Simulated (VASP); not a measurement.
A run of VASP 6.6.1 is set up as follows.

Contents of INCAR:

```
SYSTEM = LiAl3Ga3As6
PREC     = Accurate       ! precision mode
ENCUT    = 650            ! plane-wave cutoff, eV
EDIFF    = 1E-6           ! SCF threshold, eV
ISMEAR   = 0              ! smearing method
SIGMA    = 0.05           ! smearing width, eV
LREAL    = .FALSE.        ! projectors in reciprocal space
LASPH    = .TRUE.         ! aspherical terms in the spheres
NELM     = 120            ! most SCF steps
ALGO     = Normal         ! electronic algorithm
ISIF     = 2              ! what is computed and relaxed
LWAVE    = .FALSE.        ! write WAVECAR
LCHARG   = .FALSE.        ! write CHGCAR
GGA      = PS             ! functional
NBANDS   = 52             ! bands
NELECT   = 80.0         
GGA_COMPAT= .FALSE.
```

The input KPOINTS:

```
Automatic mesh
0
G
  4 4 4
  0 0 0
```

Contents of POSCAR:

```
LiAl3Ga3As6
1.0
   -2.0043598364     -1.1572176911     -6.5436546976
   -6.0130795093     -3.4716530734      0.0000000000
   -6.0130795093      3.4716530734      0.0000000000
Al Ga As Li
3 3 6 1
Direct
    0.0007067391      0.6664310870      0.6666666667
    0.0007067391      0.3330977536      0.3333333333
    0.0007067391      0.9997644203      0.0000000000
    0.4996101919      0.1667966027      0.6666666667
    0.4996101919      0.8334632694      0.3333333333
    0.4996101919      0.5001299360      0.0000000000
    0.6250078732      0.7916640423      0.6666666667
    0.6250078732      0.4583307089      0.3333333333
    0.6250078732      0.1249973756      0.0000000000
    0.1246721957      0.2917759348      0.6666666667
    0.1246721957      0.9584426014      0.3333333333
    0.1246721957      0.6251092681      0.0000000000
    0.8955314790     -0.1316444975      1.3886895601
```

Potentials or basis: VASP PAW PBE potentials, release 64 (Al, Ga_d, As, Li_sv).

Command:

```sh
$ cat potpaw_PBE.64/Al/POTCAR potpaw_PBE.64/Ga_d/POTCAR potpaw_PBE.64/As/POTCAR potpaw_PBE.64/Li_sv/POTCAR > POTCAR
$ mpirun -np 1 vasp_std > vasp.out
```

(1) Estimate the largest force.

## Answers

(1) 8.909 eV/Å.

Caveat: the cell carries a net charge on a neutralising background, which shifts energy and pressure; the PAW data sets were made with another functional, which shifts forces and pressure a little.

Run time: the PBEsol single point behind this (13 atoms in its input) took 15 min of wall time on one MPI rank of Intel Xeon 8259CL. The host was shared, so the time is rough.
